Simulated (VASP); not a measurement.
# AlNi in VASP: single point with PBEsol

Aim: the single point of AlNi with PBEsol.

Program: VASP 6.6.1. These are calculated values, not measurements. Logs are shortened: lines on timing, memory, paths and dates and some standing lists are left out, and cuts for length are marked.

**1. The cell of the first run**

The cell holds a slab with vacuum, 14 atoms: a = 2.862 Å, b = 4.048 Å, c = 27.143 Å, α = 90.00°, β = 90.00°, γ = 90.00°.

**2. Single point, PBEsol**

INCAR reads:

```
PREC = Accurate ; ENCUT = 520
EDIFF = 1E-7 ; ISMEAR = 0
SIGMA = 0.1 ; LREAL = False
LASPH = True ; NELM = 60
ALGO = Normal ; ISIF = 2
LWAVE = False ; LCHARG = False
LDIPOL = True ; IDIPOL = 3
DIPOL = 0.5 0.5 0.500 ; GGA = PS
NBANDS = 58
```

KPOINTS reads:

```
regular mesh
0
Gamma
  12 9 1
```

POSCAR reads:

```
AlNi
1.0
    2.8621655254      0.0000000000      0.0000000000
    0.0000000000      4.0477133037      0.0000000000
    0.0000000000      0.0000000000     27.1431399112
Al Ni
7 7
Direct
    0.0000000000      0.5000000000      0.2733204588
    0.0000000000      0.0000000000      0.3506088166
    0.0000000000      0.5000000000      0.4256597622
    0.0000000000      0.0000000000      0.4999999944
    0.0000000000      0.5000000000      0.5743402345
    0.0000000000      0.0000000000      0.6493911896
    0.0000000000      0.5000000000      0.7266795450
    0.5000000000      0.0000000000      0.2801375376
    0.5000000000      0.5000000000      0.3516150213
    0.5000000000      0.0000000000      0.4248997066
    0.5000000000      0.5000000000      0.4999999940
    0.5000000000      0.0000000000      0.5751002910
    0.5000000000      0.5000000000      0.6483849818
    0.5000000000      0.0000000000      0.7198624666
```

Potentials or basis: VASP PAW PBE potentials, release 64 (Al, Ni).

The run is started by

```console
$ cat potpaw_PBE.64/Al/POTCAR potpaw_PBE.64/Ni/POTCAR > POTCAR
$ mpirun -np 1 vasp_std > vasp.out
```

OUTCAR:

```text
PREC = Accurate
   ENCUT = 520
   EDIFF = 1E-7
   ISMEAR = 0
   LREAL = False
   LASPH = True
   NELM = 60
   ISIF = 2
   GGA = PS

 ion  position               nearest neighbor table
   1  0.000  0.500  0.273-   8 2.49   8 2.49   8 2.49   8 2.49   9 2.56   9 2.56   2 2.91   2 2.91

   2  0.000  0.000  0.351-   8 2.39   8 2.39  10 2.47  10 2.47   9 2.48   9 2.48   9 2.48   9 2.48
                             3 2.87   3 2.87   1 2.91   1 2.91
   3  0.000  0.500  0.426-   9 2.47   9 2.47  11 2.47  11 2.47  10 2.48  10 2.48  10 2.48  10 2.48
                             4 2.86   4 2.86   2 2.87   2 2.87
   4  0.000  0.000  0.500-  11 2.48  11 2.48  11 2.48  11 2.48  10 2.49  10 2.49  12 2.49  12 2.49
                             3 2.86   3 2.86   5 2.86   5 2.86
   5  0.000  0.500  0.574-  13 2.47  13 2.47  11 2.47  11 2.47  12 2.48  12 2.48  12 2.48  12 2.48
                             4 2.86   4 2.86   6 2.87   6 2.87
   6  0.000  0.000  0.649-  14 2.39  14 2.39  12 2.47  12 2.47  13 2.48  13 2.48  13 2.48  13 2.48
                             5 2.87   5 2.87   7 2.91   7 2.91
   7  0.000  0.500  0.727-  14 2.49  14 2.49  14 2.49  14 2.49  13 2.56  13 2.56   6 2.91   6 2.91

   8  0.500  0.000  0.280-   2 2.39   2 2.39   1 2.49   1 2.49   1 2.49   1 2.49   9 2.80   9 2.80

   9  0.500  0.500  0.352-   3 2.47   3 2.47   2 2.48   2 2.48   2 2.48   2 2.48   1 2.56   1 2.56
                             8 2.80   8 2.80  10 2.84  10 2.84
  10  0.500  0.000  0.425-   2 2.47   2 2.47   3 2.48   3 2.48   3 2.48   3 2.48   4 2.49   4 2.49
                             9 2.84   9 2.84  11 2.87  11 2.87
  11  0.500  0.500  0.500-   3 2.47   3 2.47   5 2.47   5 2.47   4 2.48   4 2.48   4 2.48   4 2.48
                            10 2.87  10 2.87  12 2.87  12 2.87
  12  0.500  0.000  0.575-   6 2.47   6 2.47   5 2.48   5 2.48   5 2.48   5 2.48   4 2.49   4 2.49
                            13 2.84  13 2.84  11 2.87  11 2.87
  13  0.500  0.500  0.648-   5 2.47   5 2.47   6 2.48   6 2.48   6 2.48   6 2.48   7 2.56   7 2.56
                            14 2.80  14 2.80  12 2.84  12 2.84
  14  0.500  0.000  0.720-   6 2.39   6 2.39   7 2.49   7 2.49   7 2.49   7 2.49  13 2.80  13 2.80

  LATTYP: Found a simple orthorhombic cell.
 ALAT       =     2.8621655254
 B/A-ratio  =     1.4142135623
 C/A-ratio  =     9.4834277299

  Lattice vectors:

 A1 = (   2.8621655254,   0.0000000000,   0.0000000000)
 A2 = (   0.0000000000,   4.0477133037,   0.0000000000)
 A3 = (   0.0000000000,   0.0000000000,  27.1431399112)

Analysis of symmetry for initial positions (statically):
=====================================================================
 Subroutine PRICEL returns:
 Original cell was already a primitive cell.

 Routine SETGRP: Setting up the symmetry group for a
 simple orthorhombic supercell.

 Subroutine GETGRP returns: Found  8 space group operations
 (whereof  8 operations were pure point group operations)
 out of a pool of  8 trial point group operations.

The static configuration has the point symmetry D_2h.

Analysis of symmetry for dynamics (positions and initial velocities):
=====================================================================
 Subroutine PRICEL returns:
 Original cell was already a primitive cell.

 Routine SETGRP: Setting up the symmetry group for a
 simple orthorhombic supercell.

 Subroutine GETGRP returns: Found  8 space group operations
 (whereof  8 operations were pure point group operations)
 out of a pool of  8 trial point group operations.

The dynamic configuration has the point symmetry D_2h.

 Subroutine INISYM returns: Found  8 space group operations
 (whereof  8 operations are pure point group operations),
 and found     1 'primitive' translations

----------------------------------------------------------------------------------------

                                     Primitive cell

  volume of cell :     314.4594

  direct lattice vectors                    reciprocal lattice vectors
     2.862165525  0.000000000  0.000000000     0.349385803  0.000000000  0.000000000
     0.000000000  4.047713304  0.000000000     0.000000000  0.247053070  0.000000000
     0.000000000  0.000000000 27.143139911     0.000000000  0.000000000  0.036841721

  length of vectors
     2.862165525  4.047713304 27.143139911     0.349385803  0.247053070  0.036841721

  position of ions in fractional coordinates (direct lattice)
[... 60 lines left out ...]
  0.000000  0.000000  0.000000      1.000000
  0.083333  0.000000  0.000000      2.000000
  0.166667  0.000000  0.000000      2.000000
  0.250000  0.000000  0.000000      2.000000
  0.333333  0.000000  0.000000      2.000000
  0.416667  0.000000  0.000000      2.000000
[... 16 lines left out ...]
  0.083333  0.333333  0.000000      4.000000
  0.166667  0.333333  0.000000      4.000000
 [... further k-points ...]
   k-points           NKPTS =     35   k-points in BZ     NKDIM =     35   number of bands    NBANDS=     58
   number of dos      NEDOS =    301   number of ions     NIONS =     14
   total plane-waves  NPLWV = 151200
   dimension x,y,z NGX =    24 NGY =   30 NGZ =  210
   dimension x,y,z NGXF=    48 NGYF=   60 NGZF=  420
   ions per type =               7   7
   NGX,Y,Z   is equivalent  to a cutoff of  13.94, 12.32, 12.86 a.u.
   NGXF,Y,Z  is equivalent  to a cutoff of  27.88, 24.64, 25.72 a.u.
 SYSTEM =  unknown system
   PREC   = accura    normal or accurate (medium, high low for compatibility)
   ISTART =      0    job   : 0-new  1-cont  2-samecut
   ICHARG =      2    charge: 1-file 2-atom 10-const
   ISPIN  =      1    spin polarized calculation?
   LNONCOLLINEAR =      F non collinear calculations
   LSORBIT =      F    spin-orbit coupling
   LASPH  =      T    aspherical Exc in radial PAW
   ENCUT  =  520.0 eV  38.22 Ry    6.18 a.u.   5.32  7.53 50.47*2*pi/ulx,y,z
   NELM   =     60;   NELMIN=  2; NELMDL= -5     # of ELM steps
   EDIFF  = 0.1E-06   stopping-criterion for ELM
   LREAL  =      F    real-space projection
   EDIFFG = 0.1E-05   stopping-criterion for IOM
   NSW    =      0    number of steps for IOM
   IBRION =     -1    ionic relax: 0-MD 1-quasi-New 2-CG
   NFREE  =      0    steps in history (QN), initial steepest desc. (CG)
   ISIF   =      2    stress and relaxation
   ISYM   =      2    0-nonsym 1-usesym 2-fastsym
   POTIM  = 0.5000    time-step for ionic-motion
   TEBEG  =    0.0;   TEEND  =   0.0 temperature during run
   PSTRESS=    0.0 pullay stress
   NELECT =      91.0000    total number of electrons
   NUPDOWN=      -1.0000    fix difference up-down
   EMIN   =  10.00;   EMAX   =-10.00  energy-range for DOS
   EFERMI =   0.00;   METHOD = LEGACY
   ISMEAR =     0;   SIGMA  =   0.10  broadening in eV -4-tet -1-fermi 0-gaus
   EFERMI_NEDOS =   21; number of points for ismear=-14 and -15
   IALGO  =     38    algorithm
   IMIX   =      4    mixing-type and parameters
     AMIX     =   0.40;   BMIX     =  1.00
     AMIX_MAG =   1.60;   BMIX_MAG =  1.00
  volume/ion in A,a.u.               =      22.46       151.58
  Fermi-wavevector in a.u.,A,eV,Ry     =   1.082847  2.046284 15.953615  1.172558
  Thomas-Fermi vector in A             =   2.218899
   LORBIT       =      0    0 simple, 1 ext, 2 COOP (PROOUT), +10 PAW based schemes
   GGA     = PS    functional components
   LHFCALC =     F    Hartree Fock is set to
   AEXX    =    0.0000 exact exchange contribution
   IVDW    =     0    specifies the selected vdW correction
   LEPSILON=     F    determine dielectric tensor
   LRPA    =     F    only Hartree local field effects (RPA)
 non-spin polarized calculation
 Gauss-broadening in eV      SIGMA  =   0.10
  energy-cutoff  :      520.00
  volume of cell :      314.46
 maximum number of plane-waves:      8521
 NGX is ok and might be reduce to    24

 dipolmoment           0.000000      0.000000     -0.000000 electrons x Angstroem

 number of electron      90.9999990 magnetization

 dipolmoment           0.000000      0.000000      0.000000 electrons x Angstroem

 Free energy of the ion-electron system (eV)
  ---------------------------------------------------
  ext. energy  EPLUGINS =         0.00000000
  ---------------------------------------------------
  free energy    TOTEN  =       -78.49596901 eV

  energy without entropy =      -78.46007315  energy(sigma->0) =      -78.47802108

 E-fermi :   3.0316     XC(G=0):  -7.1447

 val. band max:        3.0304134531   @ k =   0.3333   0.1111   0.0000
 cond. band min:       3.0434832510   @ k =   0.0000   0.4444   0.0000
 fundamental gap:      0.0130697979
 Fermi energy:         3.0316270938

 k-point     1 :       0.0000    0.0000    0.0000
  band No.  band energies     occupation
      1      -8.0590      2.00000
      2      -7.4955      2.00000
      3      -6.6415      2.00000
      4      -5.5726      2.00000
      5      -4.3231      2.00000
      6      -3.0804      2.00000
[... 1429 lines left out ...]
     56       8.0050      0.00000
     57       8.6532      0.00000

 [... further k-points ...]

 [bands above 57 left out]

------------------------ aborting loop because EDIFF is reached ----------------------------------------

 vacuum level on the upper side and lower side of the slab       (xc-potential included)        -0.117        -0.117

  FORCE on cell =-STRESS in cart. coord.  units (eV):
  Direction    XX          YY          ZZ          XY          YZ          ZX
  --------------------------------------------------------------------------------------
  -------------------------------------------------------------------------------------
  Total       -4.7714891     -4.4690718      0.0412103     -0.0000000      0.0000000      0.0000000
  in kB      -24.3108388    -22.7700159      0.2099674     -0.0000000      0.0000000      0.0000000
  external PRESSURE =     -15.6236291 kB  Pullay stress =       0.0000000 kB

 VOLUME and BASIS-vectors are now :
 -----------------------------------------------------------------------------
  energy-cutoff  :      520.00
  volume of cell :      314.46
      direct lattice vectors                 reciprocal lattice vectors
     2.862165525  0.000000000  0.000000000     0.349385803  0.000000000  0.000000000
     0.000000000  4.047713304  0.000000000     0.000000000  0.247053070  0.000000000
     0.000000000  0.000000000 27.143139911     0.000000000  0.000000000  0.036841721

 POSITION                                       TOTAL-FORCE (eV/Angst)
 -----------------------------------------------------------------------------------
      0.00000      2.02386      7.41878         0.000000      0.000000      0.020104
      0.00000      0.00000      9.51662         0.000000      0.000000     -0.004262
      0.00000      2.02386     11.55374         0.000000      0.000000     -0.013141
      0.00000      0.00000     13.57157         0.000000      0.000000      0.000000
      0.00000      2.02386     15.58940         0.000000      0.000000      0.013141
      0.00000      0.00000     17.62652         0.000000      0.000000      0.004262
      0.00000      2.02386     19.72436         0.000000      0.000000     -0.020104
      1.43108      0.00000      7.60381         0.000000      0.000000     -0.012391
      1.43108      2.02386      9.54394         0.000000      0.000000     -0.006044
      1.43108      0.00000     11.53311         0.000000      0.000000     -0.000965
      1.43108      2.02386     13.57157         0.000000      0.000000      0.000000
      1.43108      0.00000     15.61003         0.000000      0.000000      0.000965
      1.43108      2.02386     17.59920         0.000000      0.000000      0.006044
      1.43108      0.00000     19.53933         0.000000     -0.000000      0.012391
 -----------------------------------------------------------------------------------
    total drift:                                0.000000      0.000000      0.000009

  FREE ENERGIE OF THE ION-ELECTRON SYSTEM (eV)
  ---------------------------------------------------
  free  energy   TOTEN  =       -78.4959690136 eV

  energy  without entropy=      -78.4600731527  energy(sigma->0) =      -78.47802108

 vacuum level on the upper side and lower side of the slab         7.750         7.750
```

Run time: 35 min. Hardware: 1 thread of Intel Xeon 8481C, shared host; peak memory 0.67 GiB.

Results:

| Quantity | Value |
| --- | --- |
| Free energy | -78.4960 eV |
| Largest force | 0.020 eV/Å |
| Band gap on the k mesh | zero (an odd number of electrons rules out a gap without spin polarisation) |

Forces on the atoms (eV/Å):
```
Al   0.000  0.000  0.020
Al   0.000  0.000 -0.004
Al   0.000  0.000 -0.013
Al   0.000  0.000  0.000
Al   0.000  0.000  0.013
Al   0.000  0.000  0.004
Al   0.000  0.000 -0.020
Ni   0.000  0.000 -0.012
Ni   0.000  0.000 -0.006
Ni   0.000  0.000 -0.001
Ni   0.000  0.000  0.000
Ni   0.000  0.000  0.001
Ni   0.000  0.000  0.006
Ni   0.000  0.000  0.012
```

Levels at points of the mesh, in eV from the Fermi level:
```tsv
k point	band 43	band 44	band 45	band 46	band 47	band 48
(0.00, 0.00, 0.00)	-1.27	-1.23	-0.64	0.12	1.09	1.88
(0.50, 0.00, 0.00)	-0.49	-0.32	-0.11	0.49	0.50	1.49
```

Caveat: the PAW data sets were made with another functional, which shifts forces and pressure a little.
